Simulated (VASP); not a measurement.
Input of a VASP 6.6.1 run:

Contents of INCAR:

```
SYSTEM = Cr2IrSe4
PREC = Accurate
ENCUT = 500
EDIFF = 1E-6
ISMEAR = 0
SIGMA = 0.1671
LREAL = .False.
LASPH = .True.
NELM = 120
ALGO = Normal
ISIF = 2
LWAVE = .False.
LCHARG = .True.
GGA = CA
LELF = .True.
LVHAR = .True.
NBANDS = 38
GGA_COMPAT = .False.
```

The input KPOINTS:

```
regular mesh
0
Gamma
  5 3 5
  0 0 0
```

The input POSCAR:

```
Cr2IrSe4
1.0
    0.0000000000      3.6101460000      0.0000000000
    6.2702530000      0.0000000000      0.0000000000
   -3.0273810000      1.8050730000     -5.8786890000
Ir Cr Se
1 2 4
Direct
    0.5000000000      0.5000000000      0.0000000000
    0.2420000000      0.7673000000      0.5160000000
    0.7580000000      0.2327000000      0.4840000000
    0.8700000000      0.4780000000      0.2600000000
    0.1300000000      0.5220000000      0.7400000000
    0.3810000000      0.9420000000      0.2380000000
    0.6190000000      0.0580000000      0.7620000000
```

Potentials or basis: VASP PAW LDA potentials, release 64 (Ir, Cr_pv, Se).

The run is started by

```bash
$ cat potpaw_LDA.64/Ir/POTCAR potpaw_LDA.64/Cr_pv/POTCAR potpaw_LDA.64/Se/POTCAR > POTCAR
$ mpirun -np 1 vasp_std > vasp.out
```

**Question.** What does it give for the pressure?

**Answer.** -12.5 GPa.

**Question.** Predict the largest force.

**Answer.** 1.207 eV/Å.

Stress tensor (GPa, compression positive):
```
-12.24   0.00  -0.98
  0.00 -10.82   0.00
 -0.98   0.00 -14.54
```

Caveat: the k points lie up to 0.36 Å⁻¹ apart, too coarse for converged energies and pressures of a metal; spin-orbit coupling is left out, which moves the levels of the heavy elements; an odd number of electrons without spin polarisation forces a metal; a magnetic or distorted state may lie lower; the run has no spin polarisation. Spin polarisation is off, so any magnetic state and its effect on volume and gap are missing.

Cost: the LDA single point behind this (7 atoms in its input) took 2.9 min (wall time) on one MPI rank of Intel Xeon 8481C. The host was shared, so the time is rough.
